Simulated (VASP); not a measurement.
# Na (Im-3m) in VASP: a series of runs, part 2 of 4

VASP 6.6.1.

## Step 3: Single point, PBEsol

This run uses another cell than the first one, of 36.27 Å³/atom.

Input file INCAR:

```
ALGO = Normal
EDIFF = 1E-6
ENCUT = 500
GGA = PS
GGA_COMPAT = F
ISIF = 2
ISMEAR = 0
LASPH = T
LCHARG = T
LELF = T
LREAL = F
LVHAR = T
LWAVE = F
NBANDS = 10
NELM = 120
PREC = Accurate
SIGMA = 0.1
```

Input file KPOINTS:

```
k-points
0
Gamma
  22 22 22
```

Input file POSCAR:

```
Na
1.0
   -2.0852055448      2.0852055448      2.0852055448
    2.0852055448     -2.0852055448      2.0852055448
    2.0852055448      2.0852055448     -2.0852055448
Na
1
Direct
    0.0000000000      0.0000000000      0.0000000000
```

Potentials or basis: VASP PAW PBE potentials, release 64 (Na_pv).

Command:

```sh
> cat potpaw_PBE.64/Na_pv/POTCAR > POTCAR
> mpirun -np 1 vasp_std > vasp.out
```

OUTCAR:

```text
EDIFF = 1E-6
   ENCUT = 500
   GGA = PS
   ISIF = 2
   ISMEAR = 0
   LASPH = T
   LREAL = F
   NELM = 120
   PREC = Accurate

 ion  position               nearest neighbor table
   1  0.000  0.000  0.000-

  LATTYP: Found a body centered cubic cell.
 ALAT       =     4.1704110896

  Lattice vectors:

 A1 = (  -2.0852055448,   2.0852055448,   2.0852055448)
 A2 = (   2.0852055448,  -2.0852055448,   2.0852055448)
 A3 = (   2.0852055448,   2.0852055448,  -2.0852055448)

Analysis of symmetry for initial positions (statically):
=====================================================================
 Subroutine PRICEL returns:
 Original cell was already a primitive cell.

 Routine SETGRP: Setting up the symmetry group for a
 body centered cubic supercell.

 Subroutine GETGRP returns: Found 48 space group operations
 (whereof 48 operations were pure point group operations)
 out of a pool of 48 trial point group operations.

The static configuration has the point symmetry O_h .

Analysis of symmetry for dynamics (positions and initial velocities):
=====================================================================
 Subroutine PRICEL returns:
 Original cell was already a primitive cell.

 Routine SETGRP: Setting up the symmetry group for a
 body centered cubic supercell.

 Subroutine GETGRP returns: Found 48 space group operations
 (whereof 48 operations were pure point group operations)
 out of a pool of 48 trial point group operations.

The dynamic configuration has the point symmetry O_h .

 Subroutine INISYM returns: Found 48 space group operations
 (whereof 48 operations are pure point group operations),
 and found     1 'primitive' translations

----------------------------------------------------------------------------------------

                                     Primitive cell

  volume of cell :      36.2666

  direct lattice vectors                    reciprocal lattice vectors
    -2.085205545  2.085205545  2.085205545     0.000000000  0.239784515  0.239784515
     2.085205545 -2.085205545  2.085205545     0.239784515  0.000000000  0.239784515
     2.085205545  2.085205545 -2.085205545     0.239784515  0.239784515  0.000000000

  length of vectors
     3.611681948  3.611681948  3.611681948     0.339106513  0.339106513  0.339106513

  position of ions in fractional coordinates (direct lattice)
     0.000000000  0.000000000  0.000000000

  ion indices of the primitive-cell ions
   primitive index   ion index
                 1           1

----------------------------------------------------------------------------------------

 KPOINTS: k-points

Automatic generation of k-mesh.
 Grid dimensions read from file:
 generate k-points for:   22   22   22

 Generating k-lattice:

  Cartesian coordinates                     Fractional coordinates (reciprocal lattice)
     0.000000000  0.010899296  0.010899296     0.045454545  0.000000000  0.000000000
     0.010899296  0.000000000  0.010899296     0.000000000  0.045454545  0.000000000
     0.010899296  0.010899296  0.000000000     0.000000000  0.000000000  0.045454545

  Length of vectors
     0.015413932  0.015413932  0.015413932

  Shift w.r.t. Gamma in fractional coordinates (k-lattice)
     0.000000000  0.000000000  0.000000000

 Subroutine IBZKPT returns following result:
 ===========================================

 Found    328 irreducible k-points:

 Following reciprocal coordinates:
            Coordinates               Weight
  0.000000  0.000000  0.000000      1.000000
  0.045455  0.000000  0.000000     12.000000
  0.090909  0.000000  0.000000     12.000000
  0.136364  0.000000  0.000000     12.000000
  0.181818  0.000000  0.000000     12.000000
  0.227273  0.000000  0.000000     12.000000
[... 16 lines left out ...]
  0.090909  0.090909  0.000000     24.000000
  0.136364  0.090909  0.000000     48.000000
 [... further k-points ...]
   k-points           NKPTS =    328   k-points in BZ     NKDIM =    328   number of bands    NBANDS=     10
   number of dos      NEDOS =    301   number of ions     NIONS =      1
   total plane-waves  NPLWV =  21952
   dimension x,y,z NGX =    28 NGY =   28 NGZ =   28
   dimension x,y,z NGXF=    56 NGYF=   56 NGZF=   56
   ions per type =               1
   NGX,Y,Z   is equivalent  to a cutoff of  12.89, 12.89, 12.89 a.u.
   NGXF,Y,Z  is equivalent  to a cutoff of  25.78, 25.78, 25.78 a.u.
 SYSTEM =  unknown system
   PREC   = accura    normal or accurate (medium, high low for compatibility)
   ISTART =      0    job   : 0-new  1-cont  2-samecut
   ICHARG =      2    charge: 1-file 2-atom 10-const
   ISPIN  =      1    spin polarized calculation?
   LNONCOLLINEAR =      F non collinear calculations
   LSORBIT =      F    spin-orbit coupling
   LASPH  =      T    aspherical Exc in radial PAW
   ENCUT  =  500.0 eV  36.75 Ry    6.06 a.u.   6.58  6.58  6.58*2*pi/ulx,y,z
   NELM   =    120;   NELMIN=  2; NELMDL= -5     # of ELM steps
   EDIFF  = 0.1E-05   stopping-criterion for ELM
   LREAL  =      F    real-space projection
   EDIFFG = 0.1E-04   stopping-criterion for IOM
   NSW    =      0    number of steps for IOM
   IBRION =     -1    ionic relax: 0-MD 1-quasi-New 2-CG
   NFREE  =      0    steps in history (QN), initial steepest desc. (CG)
   ISIF   =      2    stress and relaxation
   ISYM   =      2    0-nonsym 1-usesym 2-fastsym
   POTIM  = 0.5000    time-step for ionic-motion
   TEBEG  =    0.0;   TEEND  =   0.0 temperature during run
   PSTRESS=    0.0 pullay stress
   NELECT =       7.0000    total number of electrons
   NUPDOWN=      -1.0000    fix difference up-down
   EMIN   =  10.00;   EMAX   =-10.00  energy-range for DOS
   EFERMI =   0.00;   METHOD = LEGACY
   ISMEAR =     0;   SIGMA  =   0.10  broadening in eV -4-tet -1-fermi 0-gaus
   EFERMI_NEDOS =   21; number of points for ismear=-14 and -15
   IALGO  =     38    algorithm
   IMIX   =      4    mixing-type and parameters
     AMIX     =   0.40;   BMIX     =  1.00
     AMIX_MAG =   1.60;   BMIX_MAG =  1.00
  volume/ion in A,a.u.               =      36.27       244.74
  Fermi-wavevector in a.u.,A,eV,Ry     =   0.946103  1.787876 12.178735  0.895112
  Thomas-Fermi vector in A             =   2.074069
   LORBIT       =      0    0 simple, 1 ext, 2 COOP (PROOUT), +10 PAW based schemes
   GGA     = PS    functional components
   LHFCALC =     F    Hartree Fock is set to
   AEXX    =    0.0000 exact exchange contribution
   IVDW    =     0    specifies the selected vdW correction
   LEPSILON=     F    determine dielectric tensor
   LRPA    =     F    only Hartree local field effects (RPA)
 non-spin polarized calculation
 Gauss-broadening in eV      SIGMA  =   0.10
  energy-cutoff  :      500.00
  volume of cell :       36.27
 maximum number of plane-waves:       947
   NGX = 13   NGY = 13   NGZ = 13

 number of electron       6.9999995 magnetization

 Free energy of the ion-electron system (eV)
  ---------------------------------------------------
  ext. energy  EPLUGINS =         0.00000000
  ---------------------------------------------------
  free energy    TOTEN  =        -1.40085959 eV

  energy without entropy =       -1.39877652  energy(sigma->0) =       -1.39981806

 E-fermi :   0.3706     XC(G=0):  -6.5594

 val. band max:        0.3693385083   @ k =   0.3182   0.1818   0.0000
 cond. band min:       0.3719693075   @ k =  -0.3636   0.4091   0.1818
 fundamental gap:      0.0026307992
 Fermi energy:         0.3705855746

 k-point     1 :       0.0000    0.0000    0.0000
  band No.  band energies     occupation
      1     -24.3997      2.00000
      2     -24.3997      2.00000
      3     -24.3997      2.00000
      4      -2.9561      2.00000
      5      12.2433      0.00000
      6      12.2433      0.00000
      7      12.2433      0.00000
      8      13.2613      0.00000
      9      13.2613      0.00000
     10      13.8127      0.00000
[... 287 lines left out ...]
 k-point    24 :       0.1364    0.0909    0.0000
  band No.  band energies     occupation
      1     -24.4130      2.00000
      2     -24.4033      2.00000
      3     -24.4007      2.00000
      4      -2.2578      2.00000
      5       8.1528      0.00000
      6       9.0398      0.00000
      7      10.6623      0.00000
      8      11.8962      0.00000
      9      12.8552      0.00000
     10      14.1011      0.00000

 [... further k-points ...]

------------------------ aborting loop because EDIFF is reached ----------------------------------------

  FORCE on cell =-STRESS in cart. coord.  units (eV):
  Direction    XX          YY          ZZ          XY          YZ          ZX
  --------------------------------------------------------------------------------------
  -------------------------------------------------------------------------------------
  Total       -0.0082942     -0.0082942     -0.0082942      0.0000000      0.0000000      0.0000000
  in kB       -0.3664179     -0.3664179     -0.3664179      0.0000000      0.0000000      0.0000000
  external PRESSURE =      -0.3664179 kB  Pullay stress =       0.0000000 kB

 VOLUME and BASIS-vectors are now :
 -----------------------------------------------------------------------------
  energy-cutoff  :      500.00
  volume of cell :       36.27
      direct lattice vectors                 reciprocal lattice vectors
    -2.085205545  2.085205545  2.085205545     0.000000000  0.239784515  0.239784515
     2.085205545 -2.085205545  2.085205545     0.239784515  0.000000000  0.239784515
     2.085205545  2.085205545 -2.085205545     0.239784515  0.239784515  0.000000000

 POSITION                                       TOTAL-FORCE (eV/Angst)
 -----------------------------------------------------------------------------------
      0.00000      0.00000      0.00000         0.000000      0.000000      0.000000
 -----------------------------------------------------------------------------------
    total drift:                               -0.000000     -0.000000     -0.000000

  FREE ENERGIE OF THE ION-ELECTRON SYSTEM (eV)
  ---------------------------------------------------
  free  energy   TOTEN  =        -1.4008595945 eV

  energy  without entropy=       -1.3987765159  energy(sigma->0) =       -1.39981806
```

It took 34 s on 1 thread of Intel Xeon 8481C, shared host; peak memory 0.22 GiB.

Results:

| Item | Value |
| --- | --- |
| Free energy | -1.4009 eV |
| Pressure | 0.0 GPa |
| Band gap on the k mesh | zero (an odd number of electrons rules out a gap without spin polarisation) |

Caveat: the PAW data sets were made with another functional, which shifts forces and pressure a little.

## Step 4: Single point, PBEsol

This run uses another cell than the first one, of 8.26 Å³/atom.

Input file INCAR:

```
SYSTEM = Na
ALGO = Normal
EDIFF = 1E-6
ENCUT = 500
GGA = PS
GGA_COMPAT = .FALSE.
ISIF = 2
ISMEAR = 0
LASPH = .TRUE.
LCHARG = .FALSE.
LREAL = .FALSE.
LWAVE = .FALSE.
NBANDS = 10
NELM = 120
PREC = Accurate
SIGMA = 0.1
```

Input file KPOINTS:

```
k-points
0
G
  22 22 22
  0 0 0
```

Input file POSCAR:

```
Na
1.0
   -1.2736434531      1.2736434531      1.2736434531
    1.2736434531     -1.2736434531      1.2736434531
    1.2736434531      1.2736434531     -1.2736434531
Na
1
Direct
    0.0000000000      0.0000000000      0.0000000000
```

Command:

```sh
> cat potpaw_PBE.64/Na_pv/POTCAR > POTCAR
> mpirun -np 1 vasp_std > vasp.out
```

Run time: 9.5 s. Hardware: 1 thread of Intel Xeon 8481C, shared host; peak memory 0.13 GiB.

The run converged. Its results:

| Item | Value |
| --- | --- |
| Free energy | 3.5945 eV |
| Pressure | 201.8 GPa |
| Band gap on the k mesh | zero (an odd number of electrons rules out a gap without spin polarisation) |

Levels at points of the mesh, in eV from the Fermi level:
```
           k point  band 1  band 2  band 3  band 4  band 5  band 6
(0.00, 0.00, 0.00)  -27.30  -27.30  -27.30   -8.21   23.86   23.86
(0.50, 0.00, 0.00)  -29.80  -27.91  -27.36    1.87    1.97   14.43
(0.50, 0.50, 0.50)  -28.74  -28.74  -28.74    4.55    4.55   13.61
```

Caveat: the cell stands under pressure; the PAW data sets were made with another functional, which shifts forces and pressure a little.

[end of part 2 of 4]

The gap in the log of VASP goes by the Fermi energy; the results here count the filled bands.